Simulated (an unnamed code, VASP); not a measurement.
**One calculation of MnPt3, two programs**

Contents of INCAR:

```
PREC = Accurate
ENCUT = 520
EDIFF = 1E-6
ISMEAR = 0
SIGMA = 0.05
LREAL = F
LASPH = T
NELM = 150
ALGO = Fast
ISIF = 2
LWAVE = F
LCHARG = F
ISPIN = 2
MAGMOM = 3.5 3.5 0 0 0 0 0 0
LORBIT = 11
LMAXMIX = 4
NBANDS = 57
```

File KPOINTS:

```
Automatic mesh
0
Gamma
  8 8 8
```

File POSCAR:

```
MnPt3
1.0
    0.0000000000      3.8422971783      3.8422971783
    3.8422971783      0.0000000000      3.8422971783
    3.8422971783      3.8422971783      0.0000000000
Mn Pt
2 6
Direct
    0.0000000000      0.0000000000      0.0000000000
    0.5000000000      0.5000000000      0.5000000000
    0.5000000000      0.0000000000      0.0000000000
    0.0000000000      0.5000000000      0.0000000000
    0.0000000000      0.0000000000      0.5000000000
    1.0000000000      0.5000000000      0.5000000000
    0.5000000000      1.0000000000      0.5000000000
    0.5000000000      0.5000000000      1.0000000000
```

Input for the unnamed code:

```yaml
crystal:
  lattice:
    - [0.0, 3.8422971783, 3.8422971783]
    - [3.8422971783, 0.0, 3.8422971783]
    - [3.8422971783, 3.8422971783, 0.0]
  atoms:
    - { symbol: Mn, position: [0.0, 0.0, 0.0], spin: 3.5 }
    - { symbol: Pt, position: [0.5, 0.0, 0.0] }
    - { symbol: Pt, position: [0.0, 0.5, 0.0] }
    - { symbol: Pt, position: [0.0, 0.0, 0.5] }
    - { symbol: Mn, position: [0.5, 0.5, 0.5], spin: 3.5 }
    - { symbol: Pt, position: [1.0, 0.5, 0.5] }
    - { symbol: Pt, position: [0.5, 1.0, 0.5] }
    - { symbol: Pt, position: [0.5, 0.5, 1.0] }
basis:
  ecutwfc: 420
  ecutrho_ratio: 4
kpoints:
  mp_grid: { grid: [8, 8, 8] }
hamiltonian:
  xc: lda
scf:
  occupations: { method: gaussian, width: 0.05 }
  lower_state_search: "off"
output:
  forces: true
  stress: true
  eigenvalues: true
  populations: true
magnetization:
  spin_polarized: true
```

Alike in both runs: task single point; functional LDA; k mesh 8 × 8 × 8; occupations gaussian, width 0.05 eV; collinear spin.

|  | VASP | unnamed code |
| --- | --- | --- |
| version | VASP 6.6.1 | unnamed code |
| potentials or method | VASP PAW LDA potentials, release 64 (Mn_pv, Pt) | scalar-relativistic, plane waves, PAW |
| plane-wave cutoff (eV) | 520 | 420 |
| valence electrons in the cell | 86 | 138 |

VASP gave:

| Item | Value |
| --- | --- |
| gap on the k mesh at the Fermi level (eV) | none |
| pressure (GPa) | 0.3 |
| net moment per atom (μB) | 1.04 |
| size of the moment on the site where the two differ most (μB) | 3.54 |

Question: Which values does the unnamed code return?

Answer: gap on the k mesh at the Fermi level (eV): none; pressure (GPa): 0.0; net moment per atom (μB): 1.05; size of the moment on the site where the two differ most (μB): 3.59.

LDA's correlation is that of Perdew and Zunger in VASP and of Perdew and Wang (1992) in the unnamed code. Site moments also hang on the region over which each program counts them. A gap of «none» marks a metal or a gap that the smearing closes. VASP's potentials hold 86 valence electrons a cell and the unnamed code's 138, so a difference there can come from the potentials and not from the codes.

Spin-orbit coupling is off throughout.

How long it took:

- unnamed code: 61 s of wall time on 2 threads of an Arm Neoverse N1, started by `dft run input.yaml --threads 2 --pin off --max-ram 5120MiB --backend cpu --events-out ev --progress --plain --runs-dir out`.

Each run was timed once on a shared host, so it is rough. A run may also have computed things that aren't shown. The unnamed code was a development build.
